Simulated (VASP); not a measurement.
# RaSi (Pm-3m) in VASP: single point with PBE

Aim: the single point of RaSi with PBE.

All numbers are computed with VASP 6.6.1; they aren't measurements. Logs are shortened: lines on timing, memory, paths and dates and some standing lists are left out, and cuts for length are marked.

### Step 1. The cell of the first run

The structure is cubic, space group Pm-3m (No. 221). Conventional cell: a = 4.122 Å, b = 4.122 Å, c = 4.122 Å, α = 90.00°, β = 90.00°, γ = 90.00°. Within 4.7 Å of Ra (site symmetry m-3m) lie 8 Si at 3.57 Å and 6 Ra at 4.12 Å. Si (site symmetry m-3m) has 8 Ra at 3.57 Å and 6 Si at 4.12 Å within 4.7 Å.

### Step 2. Single point, PBE

POSCAR reads:

```
RaSi
1.0
    4.1224972519      0.0000000000      0.0000000000
    0.0000000000      4.1224972519      0.0000000000
    0.0000000000      0.0000000000      4.1224972519
Ra Si
1 1
Direct
    0.0000000000      0.0000000000      0.0000000000
    0.5000000000      0.5000000000      0.5000000000
```

INCAR.step1 reads:

```
  PREC = Accurate
  ENCUT = 400
  EDIFF = 1E-6
  ISMEAR = 0
  SIGMA = 0.05
  LREAL = False
  LASPH = True
  NELM = 120
  ALGO = Normal
  ISIF = 2
  LWAVE = False
  LCHARG = True
  GGA = PE
  NBANDS = 14
  GGA_COMPAT = False
  NEDOS = 2001
  LORBIT = 11
```

KPOINTS.step1 reads:

```
Automatic mesh
0
Gamma
  8 8 8
```

INCAR.step2 reads:

```
  PREC = Accurate
  ENCUT = 400
  EDIFF = 1E-6
  ISMEAR = -5
  SIGMA = 0.05
  LREAL = False
  LASPH = True
  NELM = 120
  ALGO = Normal
  ISIF = 2
  LWAVE = False
  LCHARG = False
  GGA = PE
  LORBIT = 11
  NBANDS = 14
  NEDOS = 2001
  ICHARG = 11
  GGA_COMPAT = False
```

KPOINTS.step2 reads:

```
Automatic mesh
0
Gamma
  12 12 12
```

Potentials or basis: VASP PAW PBE potentials, release 64 (Ra_sv, Si).

The run is started by

```sh
> cat potpaw_PBE.64/Ra_sv/POTCAR potpaw_PBE.64/Si/POTCAR > POTCAR
> cp INCAR.step1 INCAR
> cp KPOINTS.step1 KPOINTS
> mpirun -np 1 vasp_std > vasp.out
> cp INCAR.step2 INCAR
> cp KPOINTS.step2 KPOINTS
> mpirun -np 1 vasp_std > vasp.out
```

OUTCAR:

```text
PREC = Accurate
   ENCUT = 400
   EDIFF = 1E-6
   ISMEAR = -5
   LREAL = False
   LASPH = True
   NELM = 120
   ISIF = 2
   GGA = PE
   LORBIT = 11
   ICHARG = 11

 ion  position               nearest neighbor table
   1  0.000  0.000  0.000-
   2  0.500  0.500  0.500-

  LATTYP: Found a simple cubic cell.
 ALAT       =     4.1224972519

  Lattice vectors:

 A1 = (   4.1224972519,   0.0000000000,   0.0000000000)
 A2 = (   0.0000000000,   4.1224972519,   0.0000000000)
 A3 = (   0.0000000000,   0.0000000000,   4.1224972519)

Analysis of symmetry for initial positions (statically):
=====================================================================
 Subroutine PRICEL returns:
 Original cell was already a primitive cell.

 Routine SETGRP: Setting up the symmetry group for a
 simple cubic supercell.

 Subroutine GETGRP returns: Found 48 space group operations
 (whereof 48 operations were pure point group operations)
 out of a pool of 48 trial point group operations.

The static configuration has the point symmetry O_h .

Analysis of symmetry for dynamics (positions and initial velocities):
=====================================================================
 Subroutine PRICEL returns:
 Original cell was already a primitive cell.

 Routine SETGRP: Setting up the symmetry group for a
 simple cubic supercell.

 Subroutine GETGRP returns: Found 48 space group operations
 (whereof 48 operations were pure point group operations)
 out of a pool of 48 trial point group operations.

The dynamic configuration has the point symmetry O_h .

 Subroutine INISYM returns: Found 48 space group operations
 (whereof 48 operations are pure point group operations),
 and found     1 'primitive' translations

----------------------------------------------------------------------------------------

                                     Primitive cell

  volume of cell :      70.0618

  direct lattice vectors                    reciprocal lattice vectors
     4.122497252  0.000000000  0.000000000     0.242571417  0.000000000  0.000000000
     0.000000000  4.122497252  0.000000000     0.000000000  0.242571417  0.000000000
     0.000000000  0.000000000  4.122497252     0.000000000  0.000000000  0.242571417

  length of vectors
     4.122497252  4.122497252  4.122497252     0.242571417  0.242571417  0.242571417

  position of ions in fractional coordinates (direct lattice)
     0.000000000  0.000000000  0.000000000
     0.500000000  0.500000000  0.500000000

  ion indices of the primitive-cell ions
   primitive index   ion index
                 1           1
[... 95 lines left out ...]
     AMIX_MAG =   1.60;   BMIX_MAG =  1.00
  volume/ion in A,a.u.               =      35.03       236.40
  Fermi-wavevector in a.u.,A,eV,Ry     =   0.957100  1.808656 12.463476  0.916040
  Thomas-Fermi vector in A             =   2.086087
   LORBIT       =     11    0 simple, 1 ext, 2 COOP (PROOUT), +10 PAW based schemes
   GGA     = PE    functional components
   LHFCALC =     F    Hartree Fock is set to
   AEXX    =    0.0000 exact exchange contribution
   IVDW    =     0    specifies the selected vdW correction
   LEPSILON=     F    determine dielectric tensor
   LRPA    =     F    only Hartree local field effects (RPA)
 non-spin polarized calculation
 Fermi weights with tetrahedron method with Bloechl corrections
  energy-cutoff  :      400.00
  volume of cell :       70.06
 maximum number of plane-waves:      1328
 NGX is ok and might be reduce to    28

 number of electron      13.9999997 magnetization

 Free energy of the ion-electron system (eV)
  ---------------------------------------------------
  ext. energy  EPLUGINS =         0.00000000
  ---------------------------------------------------
  free energy    TOTEN  =        -6.48565838 eV

  energy without entropy =       -6.48565838  energy(sigma->0) =       -6.48565838

 E-fermi :   4.2792     XC(G=0):  -9.0633

 val. band max:        4.2815133592   @ k =   0.5000   0.0833   0.0833
 cond. band min:       4.1877676459   @ k =   0.1667   0.1667   0.1667
 fundamental gap:     -0.0937457134
 Fermi energy:         4.2791632254

 k-point     1 :       0.0000    0.0000    0.0000
  band No.  band energies     occupation
      1     -25.4423      2.00000
      2      -6.9483      2.00000
      3      -6.9483      2.00000
      4      -6.9483      2.00000
      5      -3.2778      2.00000
      6       5.0204      0.00000
      7       5.0204      0.00000
      8       5.4578      0.00000
      9       5.4578      0.00000
     10       5.4578      0.00000
     11       7.8534      0.00000
     12      10.1247      0.00000
     13      10.1247      0.00000
     14      10.1247      0.00000
[... 377 lines left out ...]
      1     -25.3785      2.00000
      2      -7.7264      2.00000
      3      -7.5202      2.00000
      4      -6.7790      2.00000
      5      -2.0937      2.00000
      6       2.8749      2.00000
      7       3.8403      2.00000
      8       5.2430      0.00000
      9       6.1434      0.00000
     10       8.0677      0.00000
     11       8.2390      0.00000
     12       8.8083      0.00000
     13       9.6518      0.00000
     14      10.4882      0.00000

 [... further k-points ...]

------------------------ aborting loop because EDIFF is reached ----------------------------------------

  FORCE on cell =-STRESS in cart. coord.  units (eV):
  Direction    XX          YY          ZZ          XY          YZ          ZX
  --------------------------------------------------------------------------------------
  -------------------------------------------------------------------------------------
  Total       -0.0846852     -0.0846852     -0.0846852      0.0000000      0.0000000      0.0000000
  in kB       -1.9365868     -1.9365868     -1.9365868      0.0000000      0.0000000      0.0000000
  external PRESSURE =      -1.9365868 kB  Pullay stress =       0.0000000 kB

 VOLUME and BASIS-vectors are now :
 -----------------------------------------------------------------------------
  energy-cutoff  :      400.00
  volume of cell :       70.06
      direct lattice vectors                 reciprocal lattice vectors
     4.122497252  0.000000000  0.000000000     0.242571417  0.000000000  0.000000000
     0.000000000  4.122497252  0.000000000     0.000000000  0.242571417  0.000000000
     0.000000000  0.000000000  4.122497252     0.000000000  0.000000000  0.242571417

 POSITION                                       TOTAL-FORCE (eV/Angst)
 -----------------------------------------------------------------------------------
      0.00000      0.00000      0.00000         0.000000      0.000000      0.000000
      2.06125      2.06125      2.06125         0.000000      0.000000      0.000000
 -----------------------------------------------------------------------------------
    total drift:                               -0.000000      0.000000      0.000000

  FREE ENERGIE OF THE ION-ELECTRON SYSTEM (eV)
  ---------------------------------------------------
  free  energy   TOTEN  =        -6.4856583824 eV

  energy  without entropy=       -6.4856583824  energy(sigma->0) =       -6.48565838

 total charge

# of ion       s       p       d       f       tot
--------------------------------------------------
    1        2.002   5.266   0.225   0.028   7.521
    2        0.853   0.715   0.000   0.000   1.568
--------------------------------------------------
tot          2.855   5.981   0.225   0.028   9.089
```

OSZICAR.step1:

```text
N       E                     dE             d eps       ncg     rms          rms(c)
DAV:   1     0.661589656665E+02    0.66159E+02   -0.44698E+03   980   0.675E+02
DAV:   2    -0.729486139147E+00   -0.66888E+02   -0.63259E+02  1170   0.152E+02
DAV:   3    -0.638294473466E+01   -0.56535E+01   -0.55924E+01  1394   0.455E+01
DAV:   4    -0.654171040306E+01   -0.15877E+00   -0.15866E+00  1596   0.923E+00
DAV:   5    -0.654633336505E+01   -0.46230E-02   -0.46229E-02  1508   0.110E+00    0.109E+01
DAV:   6    -0.649391496214E+01    0.52418E-01   -0.60441E-02  1286   0.122E+00    0.679E+00
DAV:   7    -0.648645593965E+01    0.74590E-02   -0.99174E-02  1202   0.160E+00    0.817E-01
DAV:   8    -0.648568080175E+01    0.77514E-03   -0.17782E-02  1256   0.757E-01    0.357E-01
DAV:   9    -0.648566782865E+01    0.12973E-04   -0.10561E-03  1350   0.203E-01    0.460E-01
DAV:  10    -0.648560445610E+01    0.63373E-04   -0.18268E-04  1256   0.870E-02    0.535E-02
DAV:  11    -0.648560840085E+01   -0.39447E-05   -0.41675E-05  1328   0.406E-02    0.128E-01
DAV:  12    -0.648560727306E+01    0.11278E-05   -0.57171E-06  1302   0.133E-02    0.311E-02
DAV:  13    -0.648560686448E+01    0.40857E-06   -0.42480E-07   880   0.435E-03
   1 F= -.64856069E+01 E0= -.64845809E+01  d E =-.205199E-02
```

Run time: 83 s. Hardware: 1 thread of Intel Xeon 8259CL, shared host; peak memory 0.21 GiB.

Results:

| Item | Value |
| --- | --- |
| Valence electrons inside the program's atomic spheres | Ra 7.52; Si 1.57 |

Caveat: spin-orbit coupling is left out, which moves the levels of the heavy elements.
